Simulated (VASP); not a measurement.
# ReAu (Pm-3m) in VASP: single point with PBE

Aim: the single point of ReAu with PBE.

All numbers are computed with VASP 6.6.1; they aren't measurements. Logs are shortened: lines on timing, memory, paths and dates and some standing lists are left out, and cuts for length are marked.

## 1. The cell of the first run

The structure is cubic, space group Pm-3m (No. 221). The conventional cell has a = 3.183 Å, b = 3.183 Å, c = 3.183 Å, α = 90.00°, β = 90.00°, γ = 90.00°. Re (site symmetry m-3m) has 8 Au at 2.76 Å and 6 Re at 3.18 Å within 3.6 Å. Au (site symmetry m-3m) has 8 Re at 2.76 Å and 6 Au at 3.18 Å within 3.6 Å.

## 2. Single point, PBE

INCAR reads:

```
SYSTEM = ReAu
PREC = Accurate ; ENCUT = 600
EDIFF = 1E-6 ; ISMEAR = 0
SIGMA = 0.1 ; LREAL = .FALSE.
LASPH = .TRUE. ; NELM = 120
ALGO = Normal ; ISIF = 2
LWAVE = .FALSE. ; LCHARG = .TRUE.
GGA = PE ; LELF = .TRUE.
LVHAR = .TRUE. ; NBANDS = 16
GGA_COMPAT = .FALSE.
```

KPOINTS reads:

```
Automatic mesh
0
G
  6 6 6
  0 0 0
```

POSCAR reads:

```
ReAu
1.0
    3.1833400896      0.0000000000      0.0000000000
    0.0000000000      3.1833400896      0.0000000000
    0.0000000000      0.0000000000      3.1833400896
Re Au
1 1
Direct
    0.0000000000      0.0000000000      0.0000000000
    0.5000000000      0.5000000000      0.5000000000
```

Potentials or basis: VASP PAW PBE potentials, release 64 (Re, Au).

On the command line:

```bash
$ cat potpaw_PBE.64/Re/POTCAR potpaw_PBE.64/Au/POTCAR > POTCAR
$ mpirun -np 1 vasp_std > vasp.out
```

OUTCAR:

```text
SYSTEM = ReAu
   PREC = Accurate
   ENCUT = 600
   EDIFF = 1E-6
   ISMEAR = 0
   LREAL = .FALSE.
   LASPH = .TRUE.
   NELM = 120
   ISIF = 2
   GGA = PE

 ion  position               nearest neighbor table
   1  0.000  0.000  0.000-   2 2.76   2 2.76   2 2.76   2 2.76   2 2.76   2 2.76   2 2.76   2 2.76

   2  0.500  0.500  0.500-   1 2.76   1 2.76   1 2.76   1 2.76   1 2.76   1 2.76   1 2.76   1 2.76

  LATTYP: Found a simple cubic cell.
 ALAT       =     3.1833400896

  Lattice vectors:

 A1 = (   3.1833400896,   0.0000000000,   0.0000000000)
 A2 = (   0.0000000000,   3.1833400896,   0.0000000000)
 A3 = (   0.0000000000,   0.0000000000,   3.1833400896)

Analysis of symmetry for initial positions (statically):
=====================================================================
 Subroutine PRICEL returns:
 Original cell was already a primitive cell.

 Routine SETGRP: Setting up the symmetry group for a
 simple cubic supercell.

 Subroutine GETGRP returns: Found 48 space group operations
 (whereof 48 operations were pure point group operations)
 out of a pool of 48 trial point group operations.

The static configuration has the point symmetry O_h .

Analysis of symmetry for dynamics (positions and initial velocities):
=====================================================================
 Subroutine PRICEL returns:
 Original cell was already a primitive cell.

 Routine SETGRP: Setting up the symmetry group for a
 simple cubic supercell.

 Subroutine GETGRP returns: Found 48 space group operations
 (whereof 48 operations were pure point group operations)
 out of a pool of 48 trial point group operations.

The dynamic configuration has the point symmetry O_h .

 Subroutine INISYM returns: Found 48 space group operations
 (whereof 48 operations are pure point group operations),
 and found     1 'primitive' translations

----------------------------------------------------------------------------------------

                                     Primitive cell

  volume of cell :      32.2589

  direct lattice vectors                    reciprocal lattice vectors
     3.183340090  0.000000000  0.000000000     0.314135459  0.000000000  0.000000000
     0.000000000  3.183340090  0.000000000     0.000000000  0.314135459  0.000000000
     0.000000000  0.000000000  3.183340090     0.000000000  0.000000000  0.314135459

  length of vectors
     3.183340090  3.183340090  3.183340090     0.314135459  0.314135459  0.314135459

  position of ions in fractional coordinates (direct lattice)
     0.000000000  0.000000000  0.000000000
     0.500000000  0.500000000  0.500000000

  ion indices of the primitive-cell ions
   primitive index   ion index
                 1           1
                 2           2

----------------------------------------------------------------------------------------

 KPOINTS: Automatic mesh

Automatic generation of k-mesh.
 Grid dimensions read from file:
 generate k-points for:    6    6    6

 Generating k-lattice:

  Cartesian coordinates                     Fractional coordinates (reciprocal lattice)
     0.052355910  0.000000000  0.000000000     0.166666667  0.000000000  0.000000000
     0.000000000  0.052355910  0.000000000     0.000000000  0.166666667  0.000000000
     0.000000000  0.000000000  0.052355910     0.000000000  0.000000000  0.166666667

  Length of vectors
     0.052355910  0.052355910  0.052355910

  Shift w.r.t. Gamma in fractional coordinates (k-lattice)
     0.000000000  0.000000000  0.000000000

 Subroutine IBZKPT returns following result:
 ===========================================

 Found     20 irreducible k-points:

 Following reciprocal coordinates:
            Coordinates               Weight
  0.000000  0.000000  0.000000      1.000000
  0.166667  0.000000  0.000000      6.000000
  0.333333  0.000000  0.000000      6.000000
  0.500000  0.000000  0.000000      3.000000
  0.166667  0.166667  0.000000     12.000000
  0.333333  0.166667  0.000000     24.000000
[... 12 lines left out ...]
  0.500000  0.500000  0.333333      6.000000
  0.500000  0.500000  0.500000      1.000000
   k-points           NKPTS =     20   k-points in BZ     NKDIM =     20   number of bands    NBANDS=     16
   number of dos      NEDOS =    301   number of ions     NIONS =      2
   total plane-waves  NPLWV =  21952
   dimension x,y,z NGX =    28 NGY =   28 NGZ =   28
   dimension x,y,z NGXF=    56 NGYF=   56 NGZF=   56
   ions per type =               1   1
   NGX,Y,Z   is equivalent  to a cutoff of  14.62, 14.62, 14.62 a.u.
   NGXF,Y,Z  is equivalent  to a cutoff of  29.25, 29.25, 29.25 a.u.
 SYSTEM =  ReAu
   PREC   = accura    normal or accurate (medium, high low for compatibility)
   ISTART =      0    job   : 0-new  1-cont  2-samecut
   ICHARG =      2    charge: 1-file 2-atom 10-const
   ISPIN  =      1    spin polarized calculation?
   LNONCOLLINEAR =      F non collinear calculations
   LSORBIT =      F    spin-orbit coupling
   LASPH  =      T    aspherical Exc in radial PAW
   ENCUT  =  600.0 eV  44.10 Ry    6.64 a.u.   6.36  6.36  6.36*2*pi/ulx,y,z
   NELM   =    120;   NELMIN=  2; NELMDL= -5     # of ELM steps
   EDIFF  = 0.1E-05   stopping-criterion for ELM
   LREAL  =      F    real-space projection
   EDIFFG = 0.1E-04   stopping-criterion for IOM
   NSW    =      0    number of steps for IOM
   IBRION =     -1    ionic relax: 0-MD 1-quasi-New 2-CG
   NFREE  =      0    steps in history (QN), initial steepest desc. (CG)
   ISIF   =      2    stress and relaxation
   ISYM   =      2    0-nonsym 1-usesym 2-fastsym
   POTIM  = 0.5000    time-step for ionic-motion
   TEBEG  =    0.0;   TEEND  =   0.0 temperature during run
   PSTRESS=    0.0 pullay stress
   NELECT =      18.0000    total number of electrons
   NUPDOWN=      -1.0000    fix difference up-down
   EMIN   =  10.00;   EMAX   =-10.00  energy-range for DOS
   EFERMI =   0.00;   METHOD = LEGACY
   ISMEAR =     0;   SIGMA  =   0.10  broadening in eV -4-tet -1-fermi 0-gaus
   EFERMI_NEDOS =   21; number of points for ismear=-14 and -15
   IALGO  =     38    algorithm
   IMIX   =      4    mixing-type and parameters
     AMIX     =   0.40;   BMIX     =  1.00
     AMIX_MAG =   1.60;   BMIX_MAG =  1.00
  volume/ion in A,a.u.               =      16.13       108.85
  Fermi-wavevector in a.u.,A,eV,Ry     =   1.347771  2.546917 24.714785  1.816485
  Thomas-Fermi vector in A             =   2.475494
   LORBIT       =      0    0 simple, 1 ext, 2 COOP (PROOUT), +10 PAW based schemes
   GGA     = PE    functional components
   LHFCALC =     F    Hartree Fock is set to
   AEXX    =    0.0000 exact exchange contribution
   IVDW    =     0    specifies the selected vdW correction
   LEPSILON=     F    determine dielectric tensor
   LRPA    =     F    only Hartree local field effects (RPA)
 non-spin polarized calculation
 Gauss-broadening in eV      SIGMA  =   0.10
  energy-cutoff  :      600.00
  volume of cell :       32.26
 maximum number of plane-waves:      1108
 NGX is ok and might be reduce to    28

 number of electron      18.0000002 magnetization

 Free energy of the ion-electron system (eV)
  ---------------------------------------------------
  ext. energy  EPLUGINS =         0.00000000
  ---------------------------------------------------
  free energy    TOTEN  =       -13.92362516 eV

  energy without entropy =      -13.91786645  energy(sigma->0) =      -13.92074580

 E-fermi :   8.7165     XC(G=0): -13.1699

 val. band max:        8.5096015898   @ k =   0.5000   0.5000   0.0000
 cond. band min:       8.7377319417   @ k =   0.1667   0.1667   0.0000
 fundamental gap:      0.2281303518
 Fermi energy:         8.7165059611

 k-point     1 :       0.0000    0.0000    0.0000
  band No.  band energies     occupation
      1      -1.2874      2.00000
      2       1.8115      2.00000
      3       1.8116      2.00000
      4       4.1134      2.00000
      5       4.1134      2.00000
      6       4.1134      2.00000
[... 8 lines left out ...]
     15      21.3012      0.00000
     16      24.9830      0.00000

 k-point     2 :       0.1667    0.0000    0.0000
  band No.  band energies     occupation
      1      -0.7210      2.00000
      2       2.0391      2.00000
      3       2.1587      2.00000
      4       4.0675      2.00000
      5       4.0675      2.00000
      6       4.2492      2.00000
[... 8 lines left out ...]
     15      23.0337      0.00000
     16      24.7647      0.00000

 k-point     3 :       0.3333    0.0000    0.0000
  band No.  band energies     occupation
      1       0.7907      2.00000
      2       2.6166      2.00000
      3       2.8580      2.00000
      4       4.0005      2.00000
      5       4.0005      2.00000
      6       4.5560      2.00000
[... 8 lines left out ...]
     15      22.8985      0.00000
     16      24.5242      0.00000

 k-point     4 :       0.5000    0.0000    0.0000
  band No.  band energies     occupation
      1       2.1174      2.00000
      2       3.0273      2.00000
      3       3.0472      2.00000
      4       3.9821      2.00000
      5       3.9821      2.00000
      6       4.7335      2.00000
[... 8 lines left out ...]
     15      24.4587      0.00000
     16      24.6906      0.00000

 k-point     5 :       0.1667    0.1667    0.0000
  band No.  band energies     occupation
      1      -0.2123      2.00000
      2       2.2542      2.00000
      3       2.4748      2.00000
      4       3.8051      2.00000
      5       3.9779      2.00000
      6       4.4324      2.00000
[... 8 lines left out ...]
     15      24.3873      0.00000
     16      24.9915      0.00000

 k-point     6 :       0.3333    0.1667    0.0000
  band No.  band energies     occupation
      1       1.0521      2.00000
      2       2.5855      2.00000
      3       3.1491      2.00000
      4       3.6427      2.00000
      5       4.0536      2.00000
      6       4.3163      2.00000
[... 8 lines left out ...]
     15      22.7652      0.00000
     16      23.8117      0.00000

 k-point     7 :       0.5000    0.1667    0.0000
  band No.  band energies     occupation
      1       2.1148      2.00000
      2       2.4064      2.00000
      3       3.3008      2.00000
      4       3.6812      2.00000
      5       4.0783      2.00000
      6       4.8181      2.00000
[... 8 lines left out ...]
     15      23.0857      0.00000
     16      24.6190      0.00000

 k-point     8 :       0.3333    0.3333    0.0000
  band No.  band energies     occupation
      1       1.4037      2.00000
      2       2.1514      2.00000
      3       3.2187      2.00000
      4       3.6730      2.00000
      5       4.2210      2.00000
      6       4.6913      2.00000
[... 8 lines left out ...]
     15      22.1728      0.00000
     16      22.6750      0.00000

 k-point     9 :       0.5000    0.3333    0.0000
  band No.  band energies     occupation
      1       1.6527      2.00000
      2       1.7316      2.00000
      3       3.1673      2.00000
      4       3.2535      2.00000
      5       4.6241      2.00000
      6       6.0888      2.00000
[... 8 lines left out ...]
     15      21.7965      0.00000
     16      22.5076      0.00000
[... 96 lines left out ...]
 k-point    15 :       0.5000    0.3333    0.1667
  band No.  band energies     occupation
      1       1.9459      2.00000
      2       2.2503      2.00000
      3       3.0889      2.00000
      4       3.1739      2.00000
      5       4.4775      2.00000
      6       6.1281      2.00000
[... 8 lines left out ...]
     15      20.8025      0.00000
     16      21.5496      0.00000

 k-point    16 :       0.5000    0.5000    0.1667
  band No.  band energies     occupation
      1       1.7438      2.00000
      2       2.0808      2.00000
      3       2.9124      2.00000
      4       2.9124      2.00000
      5       5.6400      2.00000
      6       6.2892      2.00000
[... 8 lines left out ...]
     15      21.2907      0.00000
     16      21.2907      0.00000

 k-point    17 :       0.3333    0.3333    0.3333
  band No.  band energies     occupation
      1       2.4364      2.00000
      2       3.0376      2.00000
      3       3.0376      2.00000
      4       3.6185      2.00000
      5       4.0581      2.00000
      6       4.0581      2.00000
[... 8 lines left out ...]
     15      18.2650      0.00000
     16      21.5329      0.00000

 k-point    18 :       0.5000    0.3333    0.3333
  band No.  band energies     occupation
      1       2.3728      2.00000
      2       2.8386      2.00000
      3       3.0046      2.00000
      4       3.9556      2.00000
      5       3.9800      2.00000
      6       5.6840      2.00000
[... 8 lines left out ...]
     15      18.9774      0.00000
     16      19.6197      0.00000

 k-point    19 :       0.5000    0.5000    0.3333
  band No.  band energies     occupation
      1       2.5277      2.00000
      2       2.9018      2.00000
      3       2.9018      2.00000
      4       3.5883      2.00000
      5       5.6614      2.00000
      6       5.6614      2.00000
[... 8 lines left out ...]
     15      19.5618      0.00000
     16      19.8573      0.00000

 k-point    20 :       0.5000    0.5000    0.5000
  band No.  band energies     occupation
      1       2.9337      2.00000
      2       2.9337      2.00000
      3       2.9337      2.00000
      4       5.0859      2.00000
      5       5.0859      2.00000
      6       5.0859      2.00000
[... 8 lines left out ...]
     15      17.0962      0.00000
     16      19.1847      0.00000

------------------------ aborting loop because EDIFF is reached ----------------------------------------

  FORCE on cell =-STRESS in cart. coord.  units (eV):
  Direction    XX          YY          ZZ          XY          YZ          ZX
  --------------------------------------------------------------------------------------
  -------------------------------------------------------------------------------------
  Total       -0.1130475     -0.1130475     -0.1130475     -0.0000000      0.0000000     -0.0000000
  in kB       -5.6146450     -5.6146450     -5.6146450     -0.0000000      0.0000000     -0.0000000
  external PRESSURE =      -5.6146450 kB  Pullay stress =       0.0000000 kB

 VOLUME and BASIS-vectors are now :
 -----------------------------------------------------------------------------
  energy-cutoff  :      600.00
  volume of cell :       32.26
      direct lattice vectors                 reciprocal lattice vectors
     3.183340090  0.000000000  0.000000000     0.314135459  0.000000000  0.000000000
     0.000000000  3.183340090  0.000000000     0.000000000  0.314135459  0.000000000
     0.000000000  0.000000000  3.183340090     0.000000000  0.000000000  0.314135459

 POSITION                                       TOTAL-FORCE (eV/Angst)
 -----------------------------------------------------------------------------------
      0.00000      0.00000      0.00000         0.000000      0.000000      0.000000
      1.59167      1.59167      1.59167         0.000000      0.000000      0.000000
 -----------------------------------------------------------------------------------
    total drift:                                0.000000      0.000000      0.000000

  FREE ENERGIE OF THE ION-ELECTRON SYSTEM (eV)
  ---------------------------------------------------
  free  energy   TOTEN  =       -13.9236251566 eV

  energy  without entropy=      -13.9178664470  energy(sigma->0) =      -13.92074580
```

It took 12 s on 1 thread of Intel Xeon 8481C, shared host; peak memory 0.16 GiB.

Results:

```
Free energy            : -13.9236 eV
Pressure               : -0.6 GPa
Band gap on the k mesh : zero (bands 9 and 10 overlap by 3.28 eV)
```

Levels at points of the mesh, in eV from the Fermi level:
| k point | band 5 | band 6 | band 7 | band 8 | band 9 | band 10 | band 11 | band 12 | band 13 | band 14 |
| --- | --- | --- | --- | --- | --- | --- | --- | --- | --- | --- |
| (0.00, 0.00, 0.00) | -4.60 | -4.60 | -0.76 | -0.76 | 1.74 | 1.74 | 1.74 | 7.09 | 7.09 | 7.09 |
| (0.50, 0.00, 0.00) | -4.73 | -3.98 | -2.76 | -2.12 | -1.18 | -1.18 | 0.61 | 2.39 | 13.56 | 14.38 |
| (0.50, 0.50, 0.00) | -3.09 | -2.48 | -0.23 | -0.23 | -0.21 | 1.84 | 1.84 | 1.99 | 6.63 | 7.13 |
| (0.50, 0.50, 0.50) | -3.63 | -3.63 | -3.04 | -3.04 | 2.10 | 2.10 | 2.77 | 6.31 | 8.38 | 8.38 |

Caveat: spin-orbit coupling is left out, which moves the levels of the heavy elements.

The gap in the log of VASP goes by the Fermi energy; the results here count the filled bands.